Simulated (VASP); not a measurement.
# SiC12 in VASP: single point with PBE+D3(BJ)

Aim: the single point of SiC12 with PBE+D3(BJ).

Program: VASP 6.6.1. These are calculated values, not measurements. Logs are shortened: lines on timing, memory, paths and dates and some standing lists are left out, and cuts for length are marked.

**1. The cell of the first run**

The cell holds a slab with vacuum, 13 atoms: a = 4.931 Å, b = 3.612 Å, c = 22.336 Å, α = 90.00°, β = 90.00°, γ = 109.96°.

**2. Single point, PBE+D3(BJ), collinear spin**

Input file INCAR:

```
  PREC = Accurate
  ENCUT = 520
  EDIFF = 1E-6
  ISMEAR = 0
  SIGMA = 0.05
  LREAL = F
  LASPH = T
  NELM = 150
  ALGO = Normal
  ISIF = 2
  LWAVE = F
  LCHARG = T
  ISPIN = 2
  MAGMOM = 0 0 0 0 0 0 0 0 0 0 0 0 2
  LORBIT = 11
  LDIPOL = T
  IDIPOL = 3
  DIPOL = 0.5 0.5 0.309
  GGA = PE
  IVDW = 12
  LVHAR = T
  LVACPOTAV = T
  NBANDS = 42
  KPAR = 4
```

Input file KPOINTS:

```
regular mesh
0
Gamma
  6 8 1
```

Input file POSCAR:

```
SiC12
1.0
    4.9311586499      0.0000000000      0.0000000000
   -1.2327896625      3.3947778379      0.0000000000
    0.0000000000      0.0000000000     22.3359273566
C Si
12 1
Direct
    0.2500000000      0.0000000000      0.1790836770
    0.7500000000      0.0000000000      0.1790836770
    0.0000000000      0.0000000000      0.2109204464
    0.5000000000      0.0000000000      0.2109204464
    0.0000000000      0.0000000000      0.2746309355
    0.5000000000      0.0000000000      0.2746309355
    0.2500000000      0.0000000000      0.3057016522
    0.7500000000      0.0000000000      0.3057016522
    0.2500000000      0.0000000000      0.3723849422
    0.7500000000      0.0000000000      0.3723849422
    0.0000000000      0.0000000000      0.4000696821
    0.5000000000      0.0000000000      0.4000696821
    0.2500000000      0.5000000000      0.5254282560
```

Potentials or basis: VASP PAW PBE potentials, release 64 (C, Si).

Command:

```console
cat potpaw_PBE.64/C/POTCAR potpaw_PBE.64/Si/POTCAR > POTCAR
mpirun -np 4 vasp_std > vasp.out
```

OUTCAR:

```text
PREC = Accurate
   ENCUT = 520
   EDIFF = 1E-6
   ISMEAR = 0
   LREAL = F
   LASPH = T
   NELM = 150
   ISIF = 2
   ISPIN = 2
   LORBIT = 11
   GGA = PE
   IVDW = 12
 IVDW          = 12

 ion  position               nearest neighbor table
   1  0.250  0.000  0.179-   3 1.42   4 1.42
   2  0.750  0.000  0.179-   3 1.42   4 1.42
   3  0.000  0.000  0.211-   5 1.42   2 1.42   1 1.42
   4  0.500  0.000  0.211-   6 1.42   2 1.42   1 1.42
   5  0.000  0.000  0.275-   7 1.41   8 1.41   3 1.42
   6  0.500  0.000  0.275-   7 1.41   8 1.41   4 1.42
   7  0.250  0.000  0.306-   5 1.41   6 1.41   9 1.49
   8  0.750  0.000  0.306-   5 1.41   6 1.41  10 1.49
   9  0.250  0.000  0.372-  11 1.38  12 1.38   7 1.49
  10  0.750  0.000  0.372-  11 1.38  12 1.38   8 1.49
  11  0.000  0.000  0.400-   9 1.38  10 1.38
  12  0.500  0.000  0.400-   9 1.38  10 1.38
  13  0.250  0.500  0.525-

  Warning from LATTYP: Monoclinic adjustment (A1->A3, A2->A1, A3->A2)!
  LATTYP: Found a simple monoclinic cell.
 ALAT       =     3.6116875447
 B/A-ratio  =     6.1843465361
 C/A-ratio  =     1.3653336810
 COS(beta)  =    -0.3413334202

  Lattice vectors:

 A1 = (  -1.2327896625,   3.3947778379,   0.0000000000)
 A2 = (   0.0000000000,   0.0000000000,  22.3359273566)
 A3 = (   4.9311586499,   0.0000000000,   0.0000000000)

Analysis of symmetry for initial positions (statically):
=====================================================================
 Subroutine PRICEL returns:
 Original cell was already a primitive cell.

 Routine SETGRP: Setting up the symmetry group for a
 simple monoclinic supercell.

 Subroutine GETGRP returns: Found  2 space group operations
 (whereof  1 operations were pure point group operations)
 out of a pool of  4 trial point group operations.

The static configuration has the point symmetry C_1 .
 The point group associated with its full space group is C_2 .

Analysis of symmetry for dynamics (positions and initial velocities):
=====================================================================
 Subroutine PRICEL returns:
 Original cell was already a primitive cell.

 Routine SETGRP: Setting up the symmetry group for a
 simple monoclinic supercell.

 Subroutine GETGRP returns: Found  2 space group operations
 (whereof  1 operations were pure point group operations)
 out of a pool of  4 trial point group operations.

The dynamic configuration has the point symmetry C_1 .
 The point group associated with its full space group is C_2 .

Analysis of structural, dynamic, and magnetic symmetry:
=====================================================================
 Subroutine PRICEL returns:
 Original cell was already a primitive cell.

 Routine SETGRP: Setting up the symmetry group for a
 simple monoclinic supercell.

 Subroutine GETGRP returns: Found  2 space group operations
 (whereof  1 operations were pure point group operations)
 out of a pool of  4 trial point group operations.

The overall configuration has the point symmetry C_1 .
 The point group associated with its full space group is C_2 .

 Subroutine INISYM returns: Found  2 space group operations
 (whereof  1 operations are pure point group operations),
 and found     1 'primitive' translations

----------------------------------------------------------------------------------------

                                     Primitive cell

  volume of cell :     373.9076

  direct lattice vectors                    reciprocal lattice vectors
     4.931158650  0.000000000  0.000000000     0.202792096  0.073642522  0.000000000
    -1.232789663  3.394777838  0.000000000     0.000000000  0.294570086  0.000000000
     0.000000000  0.000000000 22.335927357     0.000000000  0.000000000  0.044770919

  length of vectors
     4.931158650  3.611687545 22.335927357     0.215749520  0.294570086  0.044770919

  position of ions in fractional coordinates (direct lattice)
     0.250000000  0.000000000  0.179083677
     0.750000000  0.000000000  0.179083677
[... 101 lines left out ...]
   EDIFFG = 0.1E-04   stopping-criterion for IOM
   NSW    =      0    number of steps for IOM
   IBRION =     -1    ionic relax: 0-MD 1-quasi-New 2-CG
   NFREE  =      0    steps in history (QN), initial steepest desc. (CG)
   ISIF   =      2    stress and relaxation
   ISYM   =      2    0-nonsym 1-usesym 2-fastsym
   POTIM  = 0.5000    time-step for ionic-motion
   TEBEG  =    0.0;   TEEND  =   0.0 temperature during run
   PSTRESS=    0.0 pullay stress
   NELECT =      52.0000    total number of electrons
   NUPDOWN=      -1.0000    fix difference up-down
   EMIN   =  10.00;   EMAX   =-10.00  energy-range for DOS
   EFERMI =   0.00;   METHOD = LEGACY
   ISMEAR =     0;   SIGMA  =   0.05  broadening in eV -4-tet -1-fermi 0-gaus
   EFERMI_NEDOS =   21; number of points for ismear=-14 and -15
   IALGO  =     38    algorithm
   IMIX   =      4    mixing-type and parameters
     AMIX     =   0.40;   BMIX     =  1.00
     AMIX_MAG =   1.60;   BMIX_MAG =  1.00
  volume/ion in A,a.u.               =      28.76       194.10
  Fermi-wavevector in a.u.,A,eV,Ry     =   0.848180  1.602827  9.788149  0.719409
  Thomas-Fermi vector in A             =   1.963803
   LORBIT       =     11    0 simple, 1 ext, 2 COOP (PROOUT), +10 PAW based schemes
   GGA     = PE    functional components
   LHFCALC =     F    Hartree Fock is set to
   AEXX    =    0.0000 exact exchange contribution
   IVDW    =    12    specifies the selected vdW correction
   LEPSILON=     F    determine dielectric tensor
   LRPA    =     F    only Hartree local field effects (RPA)
 spin polarized calculation
 Gauss-broadening in eV      SIGMA  =   0.05
  energy-cutoff  :      520.00
  volume of cell :      373.91
 maximum number of plane-waves:     10090
 NGX is ok and might be reduce to    40

 dipolmoment           0.000000      0.000000      0.116110 electrons x Angstroem

 number of electron      52.0000001 magnetization       1.2643525

 dipolmoment           0.000000      0.000000     -0.213820 electrons x Angstroem

 Free energy of the ion-electron system (eV)
  ---------------------------------------------------
  ext. energy  EPLUGINS =         0.00000000
  ---------------------------------------------------
  free energy    TOTEN  =      -101.12029606 eV

  energy without entropy =     -101.11218780  energy(sigma->0) =     -101.11624193

 E-fermi :  -1.9373     XC(G=0):  -4.5511

 val. band max:       -1.9382452876   @ k =  -0.1667   0.2500   0.0000
 cond. band min:      -1.9319614576   @ k =   0.5000   0.3750   0.0000
 fundamental gap:      0.0062838300
 Fermi energy:        -1.9373282603

 spin component 1

 k-point     1 :       0.0000    0.0000    0.0000
  band No.  band energies     occupation
      1     -20.8353      1.00000
      2     -19.2173      1.00000
      3     -16.9097      1.00000
      4     -16.5683      1.00000
      5     -16.4346      1.00000
      6     -14.8965      1.00000
[... 973 lines left out ...]
     37       4.4341      0.00000
     38       5.1921      0.00000

 [... further k-points ...]

 spin component 2

 k-point     1 :       0.0000    0.0000    0.0000
  band No.  band energies     occupation
      1     -20.7848      1.00000
      2     -19.1241      1.00000
      3     -16.7686      1.00000
      4     -16.5144      1.00000
      5     -16.4158      1.00000
      6     -14.8678      1.00000
[... 973 lines left out ...]
     37       4.5944      0.00000
     38       5.2699      0.00000

 [... further k-points ...]

 [bands above 38 left out]

------------------------ aborting loop because EDIFF is reached ----------------------------------------

 Edisp (eV)   -1.68997

 E8    (eV) :    -0.5194

  FORCE on cell =-STRESS in cart. coord.  units (eV):
  Direction    XX          YY          ZZ          XY          YZ          ZX
  --------------------------------------------------------------------------------------
  -------------------------------------------------------------------------------------
  Total      -1.80673    -4.73695    -3.73639     0.30247     0.00000     0.00000
  in kB      -7.74176   -20.29762   -16.01027     1.29607     0.00000     0.00000
  external pressure =      -14.68 kB  Pullay stress =        0.00 kB

 VOLUME and BASIS-vectors are now :
 -----------------------------------------------------------------------------
  energy-cutoff  :      520.00
  volume of cell :      373.91
      direct lattice vectors                 reciprocal lattice vectors
     4.931158650  0.000000000  0.000000000     0.202792096  0.073642522  0.000000000
    -1.232789663  3.394777838  0.000000000     0.000000000  0.294570086  0.000000000
     0.000000000  0.000000000 22.335927357     0.000000000  0.000000000  0.044770919

 POSITION                                       TOTAL-FORCE (eV/Angst)
 -----------------------------------------------------------------------------------
      1.23279      0.00000      4.00000        -0.000000      0.000000      0.854369
      3.69837      0.00000      4.00000        -0.000000      0.000000      2.589610
      0.00000      0.00000      4.71110         0.350550     -0.014452     -3.104570
      2.46558      0.00000      4.71110        -0.350550      0.014452     -3.104570
      0.00000      0.00000      6.13414        -0.214634     -0.012198      1.188379
      2.46558      0.00000      6.13414         0.214634      0.012198      1.188379
      1.23279      0.00000      6.82813        -0.000000      0.000000      0.476500
      3.69837      0.00000      6.82813        -0.000000      0.000000      0.442430
      1.23279      0.00000      8.31756        -0.000000      0.000000     -1.279082
      3.69837      0.00000      8.31756        -0.000000      0.000000     -0.707210
      0.00000      0.00000      8.93593         0.227140      0.533157      1.713436
      2.46558      0.00000      8.93593        -0.227140     -0.533157      1.713436
      0.61639      1.69739     11.73593        -0.000000      0.000000     -1.971108
 -----------------------------------------------------------------------------------
    total drift:                               -0.000000      0.000000      0.000124

  FREE ENERGIE OF THE ION-ELECTRON SYSTEM (eV)
  ---------------------------------------------------
  free  energy   TOTEN  =      -102.8102663049 eV

  energy  without entropy=     -102.8021580505  energy(sigma->0) =     -102.80621218

 vacuum level on the upper side and lower side of the slab         2.092         4.405

 total charge

# of ion       s       p       d       tot
------------------------------------------
    1        0.898   1.542   0.000   2.440
    2        0.887   1.529   0.000   2.416
    3        0.866   1.771   0.000   2.636
    4        0.866   1.771   0.000   2.636
    5        0.871   1.785   0.000   2.656
    6        0.871   1.785   0.000   2.656
    7        0.863   1.749   0.000   2.612
    8        0.868   1.741   0.000   2.610
    9        0.870   1.787   0.000   2.657
   10        0.870   1.787   0.000   2.657
   11        0.902   1.602   0.000   2.504
   12        0.902   1.602   0.000   2.504
   13        0.959   0.463   0.000   1.422
--------------------------------------------------
tot         11.492  20.914   0.000  32.406

 magnetization (x)

# of ion       s       p       d       tot
------------------------------------------
    1        0.007   0.019   0.000   0.027
    2        0.089   0.411   0.000   0.500
    3        0.003  -0.000   0.000   0.003
    4        0.003  -0.000   0.000   0.003
    5        0.005   0.025   0.000   0.031
    6        0.005   0.025   0.000   0.031
    7        0.002   0.005   0.000   0.008
    8       -0.001  -0.013   0.000  -0.014
    9        0.001   0.005   0.000   0.006
   10        0.000   0.001   0.000   0.001
   11        0.000   0.003   0.000   0.004
   12        0.000   0.003   0.000   0.004
   13        0.001   0.067   0.000   0.069
--------------------------------------------------
tot          0.117   0.553   0.000   0.670
```

Wall time 19 min (4 MPI ranks of Oxide Virtual Turin-like, shared host); peak memory 0.98 GiB.

What came out:

* Free energy: -102.8103 eV
* Largest force: 3.124 eV/Å
* Net moment: 1.26 μB per cell
* Site moments: C +0.03, +0.50, +0.00, +0.01, -0.01 (each value once); Si +0.07 μB
* Valence electrons inside the program's atomic spheres: C 2.44, 2.42, 2.64, 2.66, 2.61, 2.50 (each value once); Si 1.42
* Dispersion energy per atom: -0.130 eV

Forces on the atoms (eV/Å):
```
C    0.000  0.000  0.854
C    0.000  0.000  2.590
C    0.351 -0.014 -3.105
C   -0.351  0.014 -3.105
C   -0.215 -0.012  1.188
C    0.215  0.012  1.188
C    0.000  0.000  0.476
C    0.000  0.000  0.442
C    0.000  0.000 -1.279
C    0.000  0.000 -0.707
C    0.227  0.533  1.713
C   -0.227 -0.533  1.713
Si   0.000  0.000 -1.971
```

Caveat: a moment this small can come from the mesh or the smearing.
